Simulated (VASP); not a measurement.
# SnO2 (R-3m) in VASP: single point with LDA

Aim: the single point of SnO2 with LDA.

Everything below comes from runs of VASP 6.6.1. Logs are shortened: lines on timing, memory, paths and dates and some standing lists are left out, and cuts for length are marked.

### 1 The cell of the first run

Symmetry: R-3m, No. 166, trigonal system. Conventional cell: a = 3.234 Å, b = 3.234 Å, c = 14.402 Å, α = 90.00°, β = 90.00°, γ = 120.00°. Within 2.8 Å of Sn (site symmetry -3m) lie 6 O at 2.13 Å. Within 2.8 Å of O (site symmetry 3m) lie 3 Sn at 2.13 Å and 3 O at 2.76 Å.

### 2 Single point, LDA

INCAR

```
SYSTEM = SnO2
PREC = Accurate
ENCUT = 600
EDIFF = 1E-6
ISMEAR = 0
SIGMA = 0.01
LREAL = .False.
LASPH = .True.
NELM = 120
ALGO = Normal
ISIF = 2
LWAVE = .False.
LCHARG = .False.
GGA = CA
NBANDS = 20
GGA_COMPAT = .False.
```

KPOINTS

```
regular mesh
0
Gamma
  8 8 8
  0 0 0
```

POSCAR

```
SnO2
1.0
    1.6170930800      0.9336291200      4.8005925800
   -1.6170930800      0.9336291200      4.8005925800
    0.0000000000     -1.8672582400      4.8005925800
Sn O
1 2
Direct
    0.5000000000      0.5000000000      0.5000000000
    0.2371700000      0.2371700000      0.2371700000
    0.7628300000      0.7628300000      0.7628300000
```

Potentials or basis: VASP PAW LDA potentials, release 64 (Sn_d, O).

Run with:

```sh
> cat potpaw_LDA.64/Sn_d/POTCAR potpaw_LDA.64/O/POTCAR > POTCAR
> mpirun -np 1 vasp_std > vasp.out
```

OUTCAR:

```text
SYSTEM = SnO2
   PREC = Accurate
   ENCUT = 600
   EDIFF = 1E-6
   ISMEAR = 0
   LREAL = .False.
   LASPH = .True.
   NELM = 120
   ISIF = 2
   GGA = CA

 ion  position               nearest neighbor table
   1  0.500  0.500  0.500-   2 2.13   3 2.13   2 2.13   2 2.13   3 2.13   3 2.13
   2  0.237  0.237  0.237-   1 2.13   1 2.13   1 2.13
   3  0.763  0.763  0.763-   1 2.13   1 2.13   1 2.13

  LATTYP: Found a trigonal (rhomboedric) cell.
 ALAT       =     5.1509554922
 COS(alpha) =     0.8028828377

  Lattice vectors:

 A1 = (   1.6170930800,   0.9336291200,   4.8005925800)
 A2 = (  -1.6170930800,   0.9336291200,   4.8005925800)
 A3 = (   0.0000000000,  -1.8672582400,   4.8005925800)

Analysis of symmetry for initial positions (statically):
=====================================================================
 Subroutine PRICEL returns:
 Original cell was already a primitive cell.

 Routine SETGRP: Setting up the symmetry group for a
 trigonal (rhombohedral) supercell.

 Subroutine GETGRP returns: Found 12 space group operations
 (whereof 12 operations were pure point group operations)
 out of a pool of 12 trial point group operations.

The static configuration has the point symmetry D_3d.

Analysis of symmetry for dynamics (positions and initial velocities):
=====================================================================
 Subroutine PRICEL returns:
 Original cell was already a primitive cell.

 Routine SETGRP: Setting up the symmetry group for a
 trigonal (rhombohedral) supercell.

 Subroutine GETGRP returns: Found 12 space group operations
 (whereof 12 operations were pure point group operations)
 out of a pool of 12 trial point group operations.

The dynamic configuration has the point symmetry D_3d.

 Subroutine INISYM returns: Found 12 space group operations
 (whereof 12 operations are pure point group operations),
 and found     1 'primitive' translations

----------------------------------------------------------------------------------------

                                     Primitive cell

  volume of cell :      43.4866

  direct lattice vectors                    reciprocal lattice vectors
     1.617093080  0.933629120  4.800592580     0.309196797  0.178514855  0.069435872
    -1.617093080  0.933629120  4.800592580    -0.309196797  0.178514855  0.069435872
     0.000000000 -1.867258240  4.800592580     0.000000000 -0.357029709  0.069435872

  length of vectors
     5.150955492  5.150955492  5.150955489     0.363719057  0.363719057  0.363719059

  position of ions in fractional coordinates (direct lattice)
     0.500000000  0.500000000  0.500000000
     0.237170000  0.237170000  0.237170000
     0.762830000  0.762830000  0.762830000

  ion indices of the primitive-cell ions
   primitive index   ion index
                 1           1
                 2           2
                 3           3

----------------------------------------------------------------------------------------

 KPOINTS: regular mesh

Automatic generation of k-mesh.
 Grid dimensions read from file:
 generate k-points for:    8    8    8

 Generating k-lattice:

  Cartesian coordinates                     Fractional coordinates (reciprocal lattice)
     0.038649600  0.022314357  0.008679484     0.125000000 -0.000000000  0.000000000
    -0.038649600  0.022314357  0.008679484    -0.000000000  0.125000000  0.000000000
     0.000000000 -0.044628714  0.008679484     0.000000000  0.000000000  0.125000000

  Length of vectors
     0.045464882  0.045464882  0.045464882

  Shift w.r.t. Gamma in fractional coordinates (k-lattice)
     0.000000000  0.000000000  0.000000000

 Subroutine IBZKPT returns following result:
 ===========================================

 Found     65 irreducible k-points:

 Following reciprocal coordinates:
            Coordinates               Weight
  0.000000  0.000000  0.000000      1.000000
  0.125000 -0.000000  0.000000      6.000000
  0.250000 -0.000000  0.000000      6.000000
  0.375000 -0.000000  0.000000      6.000000
  0.500000 -0.000000  0.000000      3.000000
  0.125000  0.125000  0.000000      6.000000
[... 16 lines left out ...]
  0.250000  0.125000  0.125000      6.000000
  0.375000  0.125000  0.125000      6.000000
 [... further k-points ...]
   k-points           NKPTS =     65   k-points in BZ     NKDIM =     65   number of bands    NBANDS=     20
   number of dos      NEDOS =    301   number of ions     NIONS =      3
   total plane-waves  NPLWV =  74088
   dimension x,y,z NGX =    42 NGY =   42 NGZ =   42
   dimension x,y,z NGXF=    84 NGYF=   84 NGZF=   84
   ions per type =               1   2
   NGX,Y,Z   is equivalent  to a cutoff of  13.56, 13.56, 13.56 a.u.
   NGXF,Y,Z  is equivalent  to a cutoff of  27.11, 27.11, 27.11 a.u.
 SYSTEM =  SnO2
   PREC   = accura    normal or accurate (medium, high low for compatibility)
   ISTART =      0    job   : 0-new  1-cont  2-samecut
   ICHARG =      2    charge: 1-file 2-atom 10-const
   ISPIN  =      1    spin polarized calculation?
   LNONCOLLINEAR =      F non collinear calculations
   LSORBIT =      F    spin-orbit coupling
   LASPH  =      T    aspherical Exc in radial PAW
   ENCUT  =  600.0 eV  44.10 Ry    6.64 a.u.  10.29 10.29 10.29*2*pi/ulx,y,z
   NELM   =    120;   NELMIN=  2; NELMDL= -5     # of ELM steps
   EDIFF  = 0.1E-05   stopping-criterion for ELM
   LREAL  =      F    real-space projection
   EDIFFG = 0.1E-04   stopping-criterion for IOM
   NSW    =      0    number of steps for IOM
   IBRION =     -1    ionic relax: 0-MD 1-quasi-New 2-CG
   NFREE  =      0    steps in history (QN), initial steepest desc. (CG)
   ISIF   =      2    stress and relaxation
   ISYM   =      2    0-nonsym 1-usesym 2-fastsym
   POTIM  = 0.5000    time-step for ionic-motion
   TEBEG  =    0.0;   TEEND  =   0.0 temperature during run
   PSTRESS=    0.0 pullay stress
   NELECT =      26.0000    total number of electrons
   NUPDOWN=      -1.0000    fix difference up-down
   EMIN   =  10.00;   EMAX   =-10.00  energy-range for DOS
   EFERMI =   0.00;   METHOD = LEGACY
   ISMEAR =     0;   SIGMA  =   0.01  broadening in eV -4-tet -1-fermi 0-gaus
   EFERMI_NEDOS =   21; number of points for ismear=-14 and -15
   IALGO  =     38    algorithm
   IMIX   =      4    mixing-type and parameters
     AMIX     =   0.40;   BMIX     =  1.00
     AMIX_MAG =   1.60;   BMIX_MAG =  1.00
  volume/ion in A,a.u.               =      14.50        97.82
  Fermi-wavevector in a.u.,A,eV,Ry     =   1.379158  2.606231 25.879336  1.902078
  Thomas-Fermi vector in A             =   2.504154
   LORBIT       =      0    0 simple, 1 ext, 2 COOP (PROOUT), +10 PAW based schemes
   GGA     = CA    functional components
   LHFCALC =     F    Hartree Fock is set to
   AEXX    =    0.0000 exact exchange contribution
   IVDW    =     0    specifies the selected vdW correction
   LEPSILON=     F    determine dielectric tensor
   LRPA    =     F    only Hartree local field effects (RPA)
 non-spin polarized calculation
 Gauss-broadening in eV      SIGMA  =   0.01
  energy-cutoff  :      600.00
  volume of cell :       43.49
 maximum number of plane-waves:      1468
 NGX is ok and might be reduce to    42

 number of electron      26.0000002 magnetization

 Free energy of the ion-electron system (eV)
  ---------------------------------------------------
  ext. energy  EPLUGINS =         0.00000000
  ---------------------------------------------------
  free energy    TOTEN  =       -20.44147657 eV

  energy without entropy =      -20.44147657  energy(sigma->0) =      -20.44147657

 E-fermi :   3.0926     XC(G=0): -10.5620

 val. band max:        2.9856165280   @ k =  -0.1250   0.2500   0.1250
 cond. band min:       4.7585409732   @ k =   0.0000   0.0000   0.0000
 fundamental gap:      1.7729244452
 Fermi energy:         3.0926061372

 k-point     1 :       0.0000    0.0000    0.0000
  band No.  band energies     occupation
      1     -16.9076      2.00000
      2     -16.7214      2.00000
      3     -16.7214      2.00000
      4     -16.5244      2.00000
      5     -16.5244      2.00000
      6     -14.7393      2.00000
[... 12 lines left out ...]
     19      19.9109      0.00000
     20      19.9120      0.00000

 k-point     2 :       0.1250   -0.0000    0.0000
  band No.  band energies     occupation
      1     -16.8779      2.00000
      2     -16.8055      2.00000
      3     -16.6896      2.00000
      4     -16.5529      2.00000
      5     -16.5245      2.00000
      6     -14.6215      2.00000
[... 12 lines left out ...]
     19      17.6030      0.00000
     20      19.9962      0.00000

 k-point     3 :       0.2500   -0.0000    0.0000
  band No.  band energies     occupation
      1     -17.1283      2.00000
      2     -16.7014      2.00000
      3     -16.6343      2.00000
      4     -16.5818      2.00000
      5     -16.5019      2.00000
      6     -14.2567      2.00000
[... 12 lines left out ...]
     19      16.0596      0.00000
     20      19.6747      0.00000

 k-point     4 :       0.3750   -0.0000    0.0000
  band No.  band energies     occupation
      1     -17.3717      2.00000
      2     -16.6679      2.00000
      3     -16.6212      2.00000
      4     -16.5275      2.00000
      5     -16.4345      2.00000
      6     -13.7475      2.00000
[... 12 lines left out ...]
     19      15.4499      0.00000
     20      17.4204      0.00000

 k-point     5 :       0.5000   -0.0000    0.0000
  band No.  band energies     occupation
      1     -17.4646      2.00000
      2     -16.6763      2.00000
      3     -16.6230      2.00000
      4     -16.4874      2.00000
      5     -16.3986      2.00000
      6     -13.4705      2.00000
[... 12 lines left out ...]
     19      15.8679      0.00000
     20      16.0830      0.00000
[... 353 lines left out ...]
      6     -13.5002      2.00000
[... 12 lines left out ...]
     19      15.3357      0.00000
     20      19.2976      0.00000

 k-point    22 :       0.1250    0.1250    0.1250
  band No.  band energies     occupation
      1     -16.9077      2.00000
      2     -16.7213      2.00000
      3     -16.7213      2.00000
      4     -16.5243      2.00000
      5     -16.5243      2.00000
      6     -14.7249      2.00000
[... 12 lines left out ...]
     19      19.7723      0.00000
     20      19.9435      0.00000

 k-point    23 :       0.2500    0.1250    0.1250
  band No.  band energies     occupation
      1     -16.8783      2.00000
      2     -16.8060      2.00000
      3     -16.6895      2.00000
      4     -16.5529      2.00000
      5     -16.5246      2.00000
      6     -14.5979      2.00000
[... 12 lines left out ...]
     19      17.5853      0.00000
     20      20.0309      0.00000

 k-point    24 :       0.3750    0.1250    0.1250
  band No.  band energies     occupation
      1     -17.1297      2.00000
      2     -16.7022      2.00000
      3     -16.6342      2.00000
      4     -16.5818      2.00000
      5     -16.5019      2.00000
      6     -14.2266      2.00000
[... 12 lines left out ...]
     19      16.0109      0.00000
     20      18.9547      0.00000

 [... further k-points ...]

------------------------ aborting loop because EDIFF is reached ----------------------------------------

  FORCE on cell =-STRESS in cart. coord.  units (eV):
  Direction    XX          YY          ZZ          XY          YZ          ZX
  --------------------------------------------------------------------------------------
  -------------------------------------------------------------------------------------
  Total       -2.5173164     -2.5173164     -1.9831854      0.0000000      0.0000000      0.0000000
  in kB      -92.7455067    -92.7455057    -73.0665140      0.0000000      0.0000000      0.0000000
  external PRESSURE =     -86.1858421 kB  Pullay stress =       0.0000000 kB

 VOLUME and BASIS-vectors are now :
 -----------------------------------------------------------------------------
  energy-cutoff  :      600.00
  volume of cell :       43.49
      direct lattice vectors                 reciprocal lattice vectors
     1.617093080  0.933629120  4.800592580     0.309196797  0.178514855  0.069435872
    -1.617093080  0.933629120  4.800592580    -0.309196797  0.178514855  0.069435872
     0.000000000 -1.867258240  4.800592580     0.000000000 -0.357029709  0.069435872

 POSITION                                       TOTAL-FORCE (eV/Angst)
 -----------------------------------------------------------------------------------
      0.00000      0.00000      7.20089         0.000000     -0.000000      0.000000
      0.00000      0.00000      3.41567         0.000000      0.000000     -0.619416
      0.00000      0.00000     10.98611         0.000000     -0.000000      0.619416
 -----------------------------------------------------------------------------------
    total drift:                                0.000000      0.000000     -0.000000

  FREE ENERGIE OF THE ION-ELECTRON SYSTEM (eV)
  ---------------------------------------------------
  free  energy   TOTEN  =       -20.4414765732 eV

  energy  without entropy=      -20.4414765732  energy(sigma->0) =      -20.44147657
```

Wall time 3.8 min (1 thread of Intel Xeon (Emerald Rapids), shared host); peak memory 0.24 GiB.

Results:

```
Free energy            : -20.4415 eV
Pressure               : -8.6 GPa
Largest force          : 0.619 eV/Å
Band gap on the k mesh : 1.77 eV (least direct gap 1.90 eV)
```

Forces in eV/Å, atoms in the order of the input:
```
Sn   0.000  0.000  0.000
O    0.000  0.000 -0.619
O    0.000  0.000  0.619
```

Stress tensor (GPa, compression positive):
```
-9.27  0.00  0.00
 0.00 -9.27  0.00
 0.00  0.00 -7.31
```

Caveat: the cell stands under tension; spin-orbit coupling is left out, which moves the levels of the heavy elements. A k mesh can miss the band edges.
